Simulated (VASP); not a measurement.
GaSb: single point with RPBE

Crystal: GaSb.

```
Ga Sb
1.0
     0.00000    3.14381    3.14381
     3.14381    0.00000    3.14381
     3.14381    3.14381    0.00000
Ga Sb
1 1
Cartesian
  0.0000 0.0000 0.0000
  1.5719 1.5719 1.5719
```

| Quantity | Value |
| --- | --- |
| Program | VASP 6.6.1 |
| Task | single point |
| Functional | RPBE |
| Potentials or basis | VASP PAW PBE potentials, release 64 (Ga_d, Sb) |
| Cutoff | 500 eV |
| k mesh | 10 × 10 × 10 |
| Occupations | fermi-dirac, width 0.15 eV |
| Spin | no spin polarisation |

```json
{
  "Pressure": "0.0 GPa",
  "Band gap on the k mesh": "zero (filled and empty bands touch)"
}
```

Levels at points of the mesh, in eV from the Fermi level:
| k point | band 5 | band 6 | band 7 | band 8 | band 9 | band 10 | band 11 | band 12 | band 13 | band 14 |
| --- | --- | --- | --- | --- | --- | --- | --- | --- | --- | --- |
| (0.00, 0.00, 0.00) | -15.03 | -11.08 | -0.61 | -0.17 | -0.17 | -0.17 | 2.64 | 2.64 | 2.64 | 5.78 |
| (0.50, 0.00, 0.00) | -15.03 | -9.66 | -6.12 | -1.20 | -1.20 | 0.15 | 3.60 | 3.60 | 6.51 | 8.78 |
| (0.50, 0.50, 0.00) | -15.03 | -8.95 | -6.59 | -2.46 | -2.46 | 0.89 | 1.33 | 8.02 | 8.02 | 9.35 |

Wall time 39 s on 1 thread of Intel Xeon 8481C, on a shared host, peak memory 0.2 GiB.

Caveat: semilocal functionals underestimate gaps, and a narrow one can read as zero; the PAW data sets were made with another functional, which shifts forces and pressure a little; spin-orbit coupling is left out, which moves the levels of the heavy elements.
